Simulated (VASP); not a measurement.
# TiAl3 (I4/mmm) in VASP: a series of runs, part 2 of 2

VASP 6.6.1. Earlier steps stand in the parts before.

**4. Single point, PBEsol**

Input file INCAR:

```
ALGO = Normal
EDIFF = 1E-6
ENCUT = 500
GGA = PS
GGA_COMPAT = False
ISIF = 2
ISMEAR = 0
LASPH = True
LCHARG = False
LREAL = False
LWAVE = False
NBANDS = 18
NELM = 120
PREC = Accurate
SIGMA = 0.15
```

Input file KPOINTS:

```
k-points
0
Gamma
  20 20 20
```

Input file POSCAR:

```
TiAl3
1.0
   -1.9077740733      1.9077740733      4.2769968076
    1.9077740733     -1.9077740733      4.2769968076
    1.9077740733      1.9077740733     -4.2769968076
Ti Al
1 3
Direct
    0.0000000000      0.0000000000      0.0000000000
    0.5000000000      0.5000000000      0.0000000000
    0.7500000000      0.2500000000      0.5000000000
    0.2500000000      0.7500000000      0.5000000000
```

Potentials or basis: VASP PAW PBE potentials, release 64 (Ti_sv, Al).

Run with:

```
$ cat potpaw_PBE.64/Ti_sv/POTCAR potpaw_PBE.64/Al/POTCAR > POTCAR
$ mpirun -np 1 vasp_std > vasp.out
```

OUTCAR:

```text
EDIFF = 1E-6
   ENCUT = 500
   GGA = PS
   ISIF = 2
   ISMEAR = 0
   LASPH = True
   LREAL = False
   NELM = 120
   PREC = Accurate

 ion  position               nearest neighbor table
   1  0.000  0.000  0.000-   2 2.70   2 2.70   2 2.70   2 2.70   4 2.87   3 2.87   4 2.87   3 2.87
                             3 2.87   3 2.87   4 2.87   4 2.87
   2  0.500  0.500  0.000-   1 2.70   1 2.70   1 2.70   1 2.70   4 2.87   3 2.87   4 2.87   3 2.87
                             4 2.87   4 2.87   3 2.87   3 2.87
   3  0.750  0.250  0.500-   4 2.70   4 2.70   4 2.70   4 2.70   2 2.87   1 2.87   2 2.87   1 2.87
                             2 2.87   2 2.87   1 2.87   1 2.87
   4  0.250  0.750  0.500-   3 2.70   3 2.70   3 2.70   3 2.70   2 2.87   1 2.87   2 2.87   1 2.87
                             1 2.87   1 2.87   2 2.87   2 2.87

  LATTYP: Found a body centered tetragonal cell.
 ALAT       =     3.8155481466
 C/A-ratio  =     2.2418780439

  Lattice vectors:

 A1 = (  -1.9077740733,   1.9077740733,   4.2769968076)
 A2 = (   1.9077740733,  -1.9077740733,   4.2769968076)
 A3 = (   1.9077740733,   1.9077740733,  -4.2769968076)

[... 174 lines left out ...]
  ---------------------------------------------------
  free energy    TOTEN  =       -22.23760397 eV

  energy without entropy =      -22.21850358  energy(sigma->0) =      -22.22805377

 E-fermi :   8.3336     XC(G=0): -10.8954

 val. band max:        8.3334204050   @ k =   0.5000   0.1500   0.0000
 cond. band min:       8.3357839434   @ k =  -0.3000  -0.3500   0.0500
 fundamental gap:      0.0023635384
 Fermi energy:         8.3335901540

 k-point     1 :       0.0000    0.0000    0.0000
  band No.  band energies     occupation
      1     -47.8589      2.00000
      2     -24.2804      2.00000
      3     -24.2804      2.00000
      4     -24.2007      2.00000
      5      -1.8074      2.00000
      6       5.4570      2.00000
[... 481 lines left out ...]
      5      -0.3496      2.00000
      6       3.0564      2.00000
[... 10 lines left out ...]
     17      13.3774      0.00000
     18      13.4784      0.00000

 [... further k-points ...]
[... 5 lines left out ...]
  --------------------------------------------------------------------------------------
  -------------------------------------------------------------------------------------
  Total        0.0541659      0.0541659      0.0027057      0.0000000     -0.0000000      0.0000000
  in kB        1.3937467      1.3937467      0.0696196      0.0000000     -0.0000000      0.0000000
  external PRESSURE =       0.9523710 kB  Pullay stress =       0.0000000 kB

 VOLUME and BASIS-vectors are now :
 -----------------------------------------------------------------------------
  energy-cutoff  :      500.00
  volume of cell :       62.27
      direct lattice vectors                 reciprocal lattice vectors
    -1.907774073  1.907774073  4.276996808     0.000000000  0.262085541  0.116904459
     1.907774073 -1.907774073  4.276996808     0.262085541  0.000000000  0.116904459
     1.907774073  1.907774073 -4.276996808     0.262085541  0.262085541  0.000000000

 POSITION                                       TOTAL-FORCE (eV/Angst)
 -----------------------------------------------------------------------------------
      0.00000      0.00000      0.00000        -0.000000      0.000000      0.000000
      0.00000      0.00000      4.27700        -0.000000      0.000000      0.000000
     -0.00000      1.90777      2.13850         0.000000     -0.000000      0.000000
      1.90777     -0.00000      2.13850        -0.000000     -0.000000     -0.000000
 -----------------------------------------------------------------------------------
    total drift:                               -0.000000     -0.000000      0.000000

  FREE ENERGIE OF THE ION-ELECTRON SYSTEM (eV)
  ---------------------------------------------------
  free  energy   TOTEN  =       -22.2376039698 eV

  energy  without entropy=      -22.2185035778  energy(sigma->0) =      -22.22805377
```

stdout:

```text
POSCAR found type information on POSCAR TiAl
 POSCAR found :  2 types and       4 ions
 scaLAPACK will be used
 -----------------------------------------------------------------------------
|                                                                             |
|                                                                             |
|     You enforced a specific xc type in the INCAR file but a different       |
|     I HOPE YOU KNOW WHAT YOU ARE DOING!                                     |
|                                                                             |
 -----------------------------------------------------------------------------

 LDA part: xc-table for (Slater+PW92), standard interpolation
 POSCAR, INCAR and KPOINTS ok, starting setup
 FFT: planning ... GRIDC
 FFT: planning ... GRID_SOFT
 FFT: planning ... GRID
 WAVECAR not read
 entering main loop
```

Run time: 26 min. Hardware: 1 thread of Oxide Virtual Turin-like, shared host; peak memory 0.7 GiB.

What came out:

```yaml
Free_energy: -22.2376 eV
Pressure: 0.1 GPa
Band_gap_on_the_k_mesh: zero (an odd number of electrons rules out a gap without spin polarisation)
```

Stress tensor (GPa, compression positive):
```
0.14 0.00 0.00
0.00 0.14 0.00
0.00 0.00 0.01
```

Caveat: the PAW data sets were made with another functional, which shifts forces and pressure a little.

**5. The runs side by side**

| cell | k mesh | cutoff (eV) | smearing | gap on the mesh (eV) | pressure (GPa) |
| --- | --- | --- | --- | --- | --- |
| a = 3.816, b = 3.816, c = 8.811 Å, 8 atoms, atomic positions A | 10 × 10 × 4 | 520 | gaussian 0.1 eV | none | -2.8 |
| a = 5.057 Å, angles 135.7, 135.7, 64.5°, 4 atoms, atomic positions B | 16 × 16 × 16 | 520 | gaussian 0.1 eV | none | 0.1 |
| a = 5.057 Å, angles 135.7, 135.7, 64.5°, 4 atoms, atomic positions B | 20 × 20 × 20 | 500 | gaussian 0.15 eV | none | 0.1 |

Alike in all rows: task single point; level PBEsol; potentials or basis VASP PAW PBE potentials, release 64 (Ti_sv, Al); no spin polarisation.

Caveats: the PAW data sets were made with another functional, which shifts forces and pressure a little; the stress differs along the axes, from -6 to -1 GPa (at least some runs).

Absolute energies hang on the potentials; compare differences alone.
